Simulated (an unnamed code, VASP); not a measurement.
## Two plane-wave programs on Cd3CuO

```
Cd Cu O
1.0
     3.13960    0.00000    0.00000
     0.00000    6.27920    0.00000
     0.00000    0.00000    8.69727
Cd Cu O
6 2 2
Direct
  0.50000 0.25000 0.41578
  0.50000 0.75000 0.41578
  0.00000 0.00000 0.06585
  0.00000 0.50000 0.06585
  0.00000 0.50000 0.66378
  0.00000 0.00000 0.66378
  0.50000 0.25000 0.85377
  0.50000 0.75000 0.85377
  0.50000 0.25000 0.16101
  0.50000 0.75000 0.16101
```

Alike in both runs: task single point; functional PBE; k mesh 8 × 4 × 4; occupations gaussian, width 0.2 eV; no spin polarisation.

|  | VASP | unnamed code |
| --- | --- | --- |
| version | VASP 6.6.1 | unnamed code |
| potentials or method | VASP PAW PBE potentials, release 64 (Cd, Cu, O) | scalar-relativistic, plane waves, PAW |
| plane-wave cutoff (eV) | 520 | 420 |
| valence electrons in the cell | 106 | 170 |

```tsv
	VASP	unnamed code	unnamed code less VASP
gap on the k mesh at the Fermi level (eV)	none	none	-
pressure (GPa)	0.8	0.0	-0.75
traceless stress, the component that is largest in VASP (GPa)	-0.63	-0.63	-0.007
rms of the force components (eV/Å)	0.039	0.019	-0.0200
```

Atom by atom the forces differ by 0.022 eV/Å (rms over components). A gap of «none» marks a metal or a gap that the smearing closes. With one functional, cell and mesh, what is left measures potentials, basis and numerics. VASP's potentials hold 106 valence electrons a cell and the unnamed code's 170, so a difference there can come from the potentials and not from the codes.

How long it took:

|  | VASP | unnamed code |
| --- | --- | --- |
| wall time | not given | 18 s |
| run on | 1 core | 1 thread |
| processor | AMD EPYC 9R45 (Zen 5) | AMD EPYC 9R45 (Zen 5) |
| launch command | `mpirun -np 1 vasp_std > vasp.out` | `dft run input.yaml --threads 1 --pin off --max-ram 2560MiB --backend cpu --events-out ev --progress --plain --runs-dir out` |

Each run was timed once on a shared host, so it is rough. A run may also have computed things that aren't shown. The unnamed code was a development build. These times show the scale of the cost.
